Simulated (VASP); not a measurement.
# Ti (P6_3/mmc) in VASP: relaxation of cell and atoms with LDA

Aim: the relaxation of cell and atoms of Ti with LDA.

Program: VASP 6.6.1. These are calculated values, not measurements. Logs are shortened: lines on timing, memory, paths and dates and some standing lists are left out, and cuts for length are marked.

## 1. The cell of the first run

Symmetry: P6_3/mmc, No. 194, hexagonal system. Conventional cell: a = 2.950 Å, b = 2.950 Å, c = 4.680 Å, α = 90.00°, β = 90.00°, γ = 120.00°. Within 3.8 Å of Ti (site symmetry -6m2) lie 12 Ti at 2.89 to 2.95 Å.

## 2. Relaxation of cell and atoms, LDA

File INCAR:

```
SYSTEM = Ti
PREC = Accurate ; ENCUT = 600
EDIFF = 1E-6 ; ISMEAR = -1
SIGMA = 0.08 ; LREAL = .False.
LASPH = .True. ; NELM = 60
ALGO = Normal ; ISIF = 3
LWAVE = .False. ; LCHARG = .False.
IBRION = 2 ; NSW = 100
EDIFFG = -0.002
```

File KPOINTS:

```
regular mesh
0
Gamma
  18 18 10
  0 0 0
```

File POSCAR:

```
Ti
1.0
    2.9500000000      0.0000000000      0.0000000000
   -1.4750000000      2.5547749412      0.0000000000
    0.0000000000      0.0000000000      4.6800000000
Ti
2
Direct
    0.3333333333      0.6666666667      0.2500000000
    0.6666666667      0.3333333333      0.7500000000
```

Potentials or basis: VASP PAW LDA potentials, release 64 (Ti_sv).

On the command line:

```console
> cat potpaw_LDA.64/Ti_sv/POTCAR > POTCAR
> mpirun -np 1 vasp_std > vasp.out
```

OUTCAR:

```text
SYSTEM = Ti
   PREC = Accurate
   ENCUT = 600
   EDIFF = 1E-6
   ISMEAR = -1
   LREAL = .False.
   LASPH = .True.
   NELM = 60
   ISIF = 3
   IBRION = 2
   NSW = 100
   EDIFFG = -0.002

 ion  position               nearest neighbor table
   1  0.333  0.667  0.250-   2 2.89   2 2.89   2 2.89   2 2.89   2 2.89   2 2.89
   2  0.667  0.333  0.750-   1 2.89   1 2.89   1 2.89   1 2.89   1 2.89   1 2.89

  LATTYP: Found a hexagonal cell.
 ALAT       =     2.9500000000
 C/A-ratio  =     1.5864406780

  Lattice vectors:

 A1 = (   2.9500000000,   0.0000000000,   0.0000000000)
 A2 = (  -1.4750000000,   2.5547749412,   0.0000000000)
 A3 = (   0.0000000000,   0.0000000000,   4.6800000000)

Analysis of symmetry for initial positions (statically):
=====================================================================
 Subroutine PRICEL returns:
 Original cell was already a primitive cell.

 Routine SETGRP: Setting up the symmetry group for a
 hexagonal supercell.

 Subroutine GETGRP returns: Found 24 space group operations
 (whereof 12 operations were pure point group operations)
 out of a pool of 24 trial point group operations.

The static configuration has the point symmetry D_3d.
 The point group associated with its full space group is D_6h.

Analysis of symmetry for dynamics (positions and initial velocities):
=====================================================================
 Subroutine PRICEL returns:
 Original cell was already a primitive cell.

 Routine SETGRP: Setting up the symmetry group for a
 hexagonal supercell.

 Subroutine GETGRP returns: Found 24 space group operations
 (whereof 12 operations were pure point group operations)
 out of a pool of 24 trial point group operations.

The dynamic configuration has the point symmetry D_3d.
 The point group associated with its full space group is D_6h.

 Subroutine INISYM returns: Found 24 space group operations
 (whereof 12 operations are pure point group operations),
 and found     1 'primitive' translations

----------------------------------------------------------------------------------------

                                     Primitive cell

  volume of cell :      35.2712

  direct lattice vectors                    reciprocal lattice vectors
     2.950000000  0.000000000  0.000000000     0.338983051  0.195711956  0.000000000
    -1.475000000  2.554774941  0.000000000     0.000000000  0.391423911  0.000000000
     0.000000000  0.000000000  4.680000000     0.000000000  0.000000000  0.213675214

  length of vectors
     2.950000000  2.950000000  4.680000000     0.391423911  0.391423911  0.213675214

  position of ions in fractional coordinates (direct lattice)
     0.333333333  0.666666667  0.250000000
     0.666666667  0.333333333  0.750000000

  ion indices of the primitive-cell ions
   primitive index   ion index
                 1           1
                 2           2

----------------------------------------------------------------------------------------

 KPOINTS: regular mesh

Automatic generation of k-mesh.
 Grid dimensions read from file:
 generate k-points for:   18   18   10

 Generating k-lattice:

  Cartesian coordinates                     Fractional coordinates (reciprocal lattice)
     0.018832392  0.010872886  0.000000000     0.055555556 -0.000000000  0.000000000
     0.000000000  0.021745773  0.000000000     0.000000000  0.055555556  0.000000000
     0.000000000  0.000000000  0.021367521     0.000000000  0.000000000  0.100000000

  Length of vectors
     0.021745773  0.021745773  0.021367521

  Shift w.r.t. Gamma in fractional coordinates (k-lattice)
     0.000000000  0.000000000  0.000000000

 Subroutine IBZKPT returns following result:
 ===========================================

 Found    222 irreducible k-points:

 Following reciprocal coordinates:
            Coordinates               Weight
  0.000000  0.000000  0.000000      1.000000
  0.055556  0.000000  0.000000      6.000000
  0.111111  0.000000  0.000000      6.000000
  0.166667  0.000000  0.000000      6.000000
  0.222222  0.000000  0.000000      6.000000
  0.277778  0.000000  0.000000      6.000000
[... 16 lines left out ...]
  0.333333  0.111111  0.000000     12.000000
  0.388889  0.111111  0.000000     12.000000
 [... further k-points ...]
   k-points           NKPTS =    222   k-points in BZ     NKDIM =    222   number of bands    NBANDS=     16
   number of dos      NEDOS =    301   number of ions     NIONS =      2
   total plane-waves  NPLWV =  23040
   dimension x,y,z NGX =    24 NGY =   24 NGZ =   40
   dimension x,y,z NGXF=    48 NGYF=   48 NGZF=   80
   ions per type =               2
   NGX,Y,Z   is equivalent  to a cutoff of  13.53, 13.53, 14.21 a.u.
   NGXF,Y,Z  is equivalent  to a cutoff of  27.05, 27.05, 28.42 a.u.
 SYSTEM =  Ti
   PREC   = accura    normal or accurate (medium, high low for compatibility)
   ISTART =      0    job   : 0-new  1-cont  2-samecut
   ICHARG =      2    charge: 1-file 2-atom 10-const
   ISPIN  =      1    spin polarized calculation?
   LNONCOLLINEAR =      F non collinear calculations
   LSORBIT =      F    spin-orbit coupling
   LASPH  =      T    aspherical Exc in radial PAW
   ENCUT  =  600.0 eV  44.10 Ry    6.64 a.u.   5.89  5.89  9.35*2*pi/ulx,y,z
   NELM   =     60;   NELMIN=  2; NELMDL= -5     # of ELM steps
   EDIFF  = 0.1E-05   stopping-criterion for ELM
   LREAL  =      F    real-space projection
   EDIFFG = -.2E-02   stopping-criterion for IOM
   NSW    =    100    number of steps for IOM
   IBRION =      2    ionic relax: 0-MD 1-quasi-New 2-CG
   NFREE  =      1    steps in history (QN), initial steepest desc. (CG)
   ISIF   =      3    stress and relaxation
   ISYM   =      2    0-nonsym 1-usesym 2-fastsym
   POTIM  = 0.5000    time-step for ionic-motion
   TEBEG  =    0.0;   TEEND  =   0.0 temperature during run
   PSTRESS=    0.0 pullay stress
   NELECT =      24.0000    total number of electrons
   NUPDOWN=      -1.0000    fix difference up-down
   EMIN   =  10.00;   EMAX   =-10.00  energy-range for DOS
   EFERMI =   0.00;   METHOD = LEGACY
   ISMEAR =    -1;   SIGMA  =   0.08  broadening in eV -4-tet -1-fermi 0-gaus
   EFERMI_NEDOS =   21; number of points for ismear=-14 and -15
   IALGO  =     38    algorithm
   IMIX   =      4    mixing-type and parameters
     AMIX     =   0.40;   BMIX     =  1.00
     AMIX_MAG =   1.60;   BMIX_MAG =  1.00
  volume/ion in A,a.u.               =      17.64       119.01
  Fermi-wavevector in a.u.,A,eV,Ry     =   1.439920  2.721055 28.209912  2.073370
  Thomas-Fermi vector in A             =   2.558722
   LORBIT       =      0    0 simple, 1 ext, 2 COOP (PROOUT), +10 PAW based schemes
   GGA     = CA    functional components
   LHFCALC =     F    Hartree Fock is set to
   AEXX    =    0.0000 exact exchange contribution
   IVDW    =     0    specifies the selected vdW correction
   LEPSILON=     F    determine dielectric tensor
   LRPA    =     F    only Hartree local field effects (RPA)
 conjugate gradient relaxation of ions
 non-spin polarized calculation
  energy-cutoff  :      600.00
  volume of cell :       35.27
 maximum number of plane-waves:      1194
 NGX is ok and might be reduce to    24

--------------------------------------- Ionic step        1  -------------------------------------------

 number of electron      23.9999997 magnetization

 Free energy of the ion-electron system (eV)
  ---------------------------------------------------
  ext. energy  EPLUGINS =         0.00000000
  ---------------------------------------------------
  free energy    TOTEN  =       -17.02080555 eV

  energy without entropy =      -16.97052486  energy(sigma->0) =      -16.99566520

------------------------ aborting loop because EDIFF is reached ----------------------------------------

  FORCE on cell =-STRESS in cart. coord.  units (eV):
  Direction    XX          YY          ZZ          XY          YZ          ZX
  --------------------------------------------------------------------------------------
  -------------------------------------------------------------------------------------
  Total       -2.1211474     -2.1211474     -2.2242140      0.0000000     -0.0000000      0.0000000
  in kB      -96.3520393    -96.3520393   -101.0337859      0.0000000     -0.0000000      0.0000000
  external PRESSURE =     -97.9126215 kB  Pullay stress =       0.0000000 kB

 VOLUME and BASIS-vectors are now :
 -----------------------------------------------------------------------------
  energy-cutoff  :      600.00
  volume of cell :       35.27
      direct lattice vectors                 reciprocal lattice vectors
     2.950000000  0.000000000  0.000000000     0.338983051  0.195711956  0.000000000
    -1.475000000  2.554774941  0.000000000     0.000000000  0.391423911  0.000000000
     0.000000000  0.000000000  4.680000000     0.000000000  0.000000000  0.213675214
[... 109 lines left out ...]
 POSITION                                       TOTAL-FORCE (eV/Angst)
 -----------------------------------------------------------------------------------
     -0.00000      1.65198      1.13312         0.000000     -0.000000      0.000000
      1.43066      0.82599      3.39936        -0.000000      0.000000      0.000000
 -----------------------------------------------------------------------------------
    total drift:                               -0.000000      0.000000     -0.000000

  FREE ENERGIE OF THE ION-ELECTRON SYSTEM (eV)
  ---------------------------------------------------
  free  energy   TOTEN  =       -17.1224086580 eV

  energy  without entropy=      -17.0765495913  energy(sigma->0) =      -17.09947912

--------------------------------------- Ionic step        5  -------------------------------------------

 number of electron      24.0000009 magnetization

 Free energy of the ion-electron system (eV)
  ---------------------------------------------------
  ext. energy  EPLUGINS =         0.00000000
  ---------------------------------------------------
  free energy    TOTEN  =       -17.12242647 eV

  energy without entropy =      -17.07651799  energy(sigma->0) =      -17.09947223

 E-fermi :   8.9103     XC(G=0): -12.1552

 val. band max:        8.9099094906   @ k =   0.3333   0.3333   0.3000
 cond. band min:       8.9139830716   @ k =   0.3333   0.1667   0.4000
 fundamental gap:      0.0040735810
 Fermi energy:         8.9102720345

 k-point     1 :       0.0000    0.0000    0.0000
  band No.  band energies     occupation
      1     -47.1197      2.00000
      2     -46.9233      2.00000
      3     -24.1926      2.00000
      4     -23.3627      2.00000
      5     -23.3627      2.00000
      6     -23.2591      2.00000
[... 8 lines left out ...]
     15      10.2639      0.00000
     16      10.2639      0.00000
[... 419 lines left out ...]
 k-point    24 :       0.3889    0.1111    0.0000
  band No.  band energies     occupation
      1     -46.9506      2.00000
      2     -46.8863      2.00000
      3     -23.9530      2.00000
      4     -23.7957      2.00000
      5     -23.7889      2.00000
      6     -23.5823      2.00000
[... 8 lines left out ...]
     15      10.1881      0.00000
     16      12.3303      0.00000

 [... further k-points ...]
[... 5 lines left out ...]
  --------------------------------------------------------------------------------------
  -------------------------------------------------------------------------------------
  Total        0.0027745      0.0027745      0.0023975      0.0000000      0.0000000      0.0000000
  in kB        0.1381414      0.1381414      0.1193719      0.0000000      0.0000000      0.0000000
  external PRESSURE =       0.1318849 kB  Pullay stress =       0.0000000 kB

 VOLUME and BASIS-vectors are now :
 -----------------------------------------------------------------------------
  energy-cutoff  :      600.00
  volume of cell :       32.18
      direct lattice vectors                 reciprocal lattice vectors
     2.862551701  0.000000000  0.000000000     0.349338669  0.201690774  0.000000000
    -1.431275850  2.479042493 -0.000000000     0.000000000  0.403381549  0.000000000
     0.000000000 -0.000000000  4.534490427     0.000000000  0.000000000  0.220531946

 POSITION                                       TOTAL-FORCE (eV/Angst)
 -----------------------------------------------------------------------------------
     -0.00000      1.65269      1.13362         0.000000     -0.000000      0.000000
      1.43128      0.82635      3.40087        -0.000000      0.000000      0.000000
 -----------------------------------------------------------------------------------
    total drift:                               -0.000000      0.000000     -0.000000

  FREE ENERGIE OF THE ION-ELECTRON SYSTEM (eV)
  ---------------------------------------------------
  free  energy   TOTEN  =       -17.1224264703 eV

  energy  without entropy=      -17.0765179857  energy(sigma->0) =      -17.09947223

 reached required accuracy - stopping structural energy minimisation
```

Run time: 5 min. Hardware: 1 thread of Intel Xeon Platinum 8488C (Sapphire Rapids), shared host; peak memory 0.25 GiB.

Results:

```yaml
Free_energy: -17.1224 eV
Relaxed_volume: 16.09 Å³/atom
Relaxed_cell: a = 2.863 Å, b = 2.863 Å, c = 4.534 Å, α = 90.00°, β = 90.00°, γ = 120.00°
Space_group_after_relaxing_to_0.1_Å: P6_3/mmc (No. 194)
Energy_gained_by_relaxing: 50.8 meV/atom
Ionic_steps: 5
Pressure_after_relaxing: 0.0 GPa
Band_gap_on_the_k_mesh: zero (bands 12 and 13 overlap by 1.15 eV)
```

Step by step:
| step | energy change (eV) | largest force (eV/Å) | pressure (GPa) | volume (Å³) |
| --- | --- | --- | --- | --- |
| 1 | 0.0000 | 0.0000 | -9.79 | 35.27 |
| 2 | -0.0408 | 0.0000 | 9.60 | 30.05 |
| 3 | -0.1016 | 0.0000 | -0.06 | 32.20 |
| 4 | -0.1016 | 0.0000 | 0.10 | 32.14 |
| 5 | -0.1016 | 0.0000 | 0.01 | 32.18 |

Final structure:
```
Ti
1.0
     2.86255    0.00000    0.00000
    -1.43128    2.47904    0.00000
     0.00000    0.00000    4.53449
Ti
2
Direct
  0.33333 0.66667 0.25000
  0.66667 0.33333 0.75000
```

Levels at points of the mesh, in eV from the Fermi level:
```tsv
k point	band 9	band 10	band 11	band 12	band 13	band 14	band 15	band 16
(0.00, 0.00, 0.00)	-6.28	-2.86	0.80	0.80	0.94	1.13	1.35	1.35
(0.50, 0.00, 0.00)	-2.41	-2.38	-2.04	-0.44	0.46	0.70	1.30	3.67
(0.00, 0.00, 0.50)	-4.32	-4.32	0.10	0.10	0.69	0.69	0.69	0.69
(0.50, 0.00, 0.50)	-2.73	-2.73	-0.90	-0.90	1.64	1.64	1.86	1.86
```

LDA usually gives volumes a few per cent too small. Zero-point motion and thermal expansion aren't in these numbers.
